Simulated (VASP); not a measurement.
MoOs, 2 atoms in the cell. The typed cell holds 2 atoms: a = 2.782 Å, b = 2.782 Å, c = 4.507 Å, α = 90.00°, β = 90.00°, γ = 120.00°. 

* Program: VASP 6.6.1
* Task: single point
* Functional: LDA
* Potentials or basis: VASP PAW LDA potentials, release 64 (Mo_sv, Os)
* Cutoff: 520 eV
* k mesh: 9 × 9 × 5
* Occupations: methfessel-paxton, width 0.05 eV
* Spin: no spin polarisation
* Dipole correction: no
* Further INCAR settings: ALGO = Normal; EDIFF = 1e-06; NBANDS = 18

Potentials or basis: VASP PAW LDA potentials, release 64 (Mo_sv, Os).

The run is started by

```sh
$ cat potpaw_LDA.64/Mo_sv/POTCAR potpaw_LDA.64/Os/POTCAR > POTCAR
$ mpirun -np 1 vasp_std > vasp.out
```

Hardware: 1 thread of Intel(R) Xeon(R) Platinum 8488C (Sapphire Rapids) (shared host).

**Question.** Estimate the wall time of this run.

**Answer.** It took 71 s on 1 thread of Intel(R) Xeon(R) Platinum 8488C (Sapphire Rapids), with other jobs on the host, peak memory 0.23 GiB. Counts: scf iterations 15, k points 203.
